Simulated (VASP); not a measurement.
Set up this calculation in VASP 6.6.1, as the native input.

* Task: single point
* Functional: r2SCAN
* Potentials or basis: VASP PAW PBE potentials, release 64 (Zr_sv, B)
* Cutoff: 550 eV
* k mesh: 8 × 8 × 8
* Occupations: gaussian, width 0.05 eV
* Spin: no spin polarisation
* Dipole correction: no
* Further INCAR settings: ALGO = Normal; EDIFF = 1e-06; NBANDS = 14

The system is ZrB.

```
CELL_PARAMETERS angstrom
0.00000 2.45576 2.45576
2.45576 0.00000 2.45576
2.45576 2.45576 0.00000
ATOMIC_POSITIONS crystal
Zr 0.50000 0.50000 0.50000
B 0.00000 0.00000 0.00000
```

These files were run (other wordings do the same):

POSCAR

```
ZrB
1.0
    0.0000000000      2.4557601790      2.4557601790
    2.4557601790      0.0000000000      2.4557601790
    2.4557601790      2.4557601790      0.0000000000
Zr B
1 1
Direct
    0.5000000000      0.5000000000      0.5000000000
    0.0000000000      0.0000000000      0.0000000000
```

INCAR.step1

```
  ALGO = Normal
  EDIFF = 1E-5
  ENCUT = 550
  GGA = PE
  GGA_COMPAT = False
  ISMEAR = 0
  LASPH = True
  LCHARG = False
  LREAL = False
  LWAVE = True
  NBANDS = 14
  NELM = 120
  PREC = Accurate
  SIGMA = 0.05
```

INCAR.step2

```
  ALGO = Normal
  EDIFF = 1E-6
  ENCUT = 550
  GGA_COMPAT = False
  ISIF = 2
  ISMEAR = 0
  ISTART = 1
  LASPH = True
  LCHARG = True
  LELF = True
  LMIXTAU = True
  LREAL = False
  LVHAR = True
  LWAVE = False
  METAGGA = R2SCAN
  NBANDS = 14
  NELM = 120
  PREC = Accurate
  SIGMA = 0.05
```

KPOINTS

```
k-points
0
Gamma
  8 8 8
```

Potentials or basis: VASP PAW PBE potentials, release 64 (Zr_sv, B).

Command:

```console
$ cat potpaw_PBE.64/Zr_sv/POTCAR potpaw_PBE.64/B/POTCAR > POTCAR
$ cp INCAR.step1 INCAR
$ mpirun -np 1 vasp_std > vasp.out
$ cp INCAR.step2 INCAR
$ mpirun -np 1 vasp_std > vasp.out
```

It gave:

```json
{"Pressure": "0.1 GPa", "Band gap on the k mesh": "zero (an odd number of electrons rules out a gap without spin polarisation)"}
```

Caveat: the PAW data sets were made with another functional, which shifts forces and pressure a little; an odd number of electrons without spin polarisation forces a metal; a magnetic or distorted state may lie lower.

Wall time 38 s on 1 thread of Intel Xeon 8481C, on a shared host, peak memory 0.16 GiB.
